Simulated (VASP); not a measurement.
Wanted: the native input for a VASP 6.6.1 run.

```
Task                   : single point
Functional             : PBE
Potentials or basis    : VASP PAW PBE potentials, release 64 (Co, Ti_sv)
Cutoff                 : 520 eV
k mesh                 : 14 × 14 × 7
Occupations            : gaussian, width 0.1 eV
Spin                   : collinear spin, antiferromagnetic start
Starting moments       : [2.0, -2.0, 0.0, 0.0] μB
Dipole correction      : no
Further INCAR settings : ALGO = Normal; EDIFF = 1e-07; NBANDS = 33
```

The structure of TiCo lies in POSCAR:

```
TiCo
1.0
    2.9629008397      0.0000000000      0.0000000000
    0.0000000000      2.9629008397      2.9886209309
    0.0000000000      0.0000000000      5.9772418618
Co Ti
2 2
Direct
    0.0000000000      1.0000000000      0.0000000000
    0.0000000000      1.0000000000      0.5000000000
    0.5000000000      0.5000000000      0.0000000000
    0.5000000000      0.5000000000      0.5000000000
```

The input as run:

INCAR

```
SYSTEM = TiCo
PREC = Accurate ; ENCUT = 520
EDIFF = 1E-7 ; ISMEAR = 0
SIGMA = 0.1 ; LREAL = .FALSE.
LASPH = .TRUE. ; NELM = 150
ALGO = Normal ; ISIF = 2
LWAVE = .FALSE. ; LCHARG = .TRUE.
ISPIN = 2 ; MAGMOM = 2 -2 0 0
LORBIT = 11 ; LMAXMIX = 4
GGA = PE ; LVHAR = .TRUE.
NBANDS = 33 ; KPAR = 4
```

KPOINTS

```
regular mesh
0
G
  14 14 7
  0 0 0
```

Potentials or basis: VASP PAW PBE potentials, release 64 (Co, Ti_sv).

Run with:

```bash
$ cat potpaw_PBE.64/Co/POTCAR potpaw_PBE.64/Ti_sv/POTCAR > POTCAR
$ mpirun -np 4 vasp_std > vasp.out
```

It gave:

```yaml
Pressure: 0.7 GPa
Band_gap_on_the_k_mesh: zero (filled and empty bands overlap)
Net_moment: 0.00 μB per cell
Site_moments: Co +0.65, -0.65; Ti +0.00 μB
Valence_electrons_inside_the_program's_atomic_spheres: Co 8.32; Ti 10.30
```

Caveat: the antiferromagnetic order is the one typed at the start, and another may lie lower.

Wall time 7.4 min on 4 MPI ranks on Oxide Virtual Turin-like Processor, with other jobs on the host, peak memory 0.67 GiB a rank.
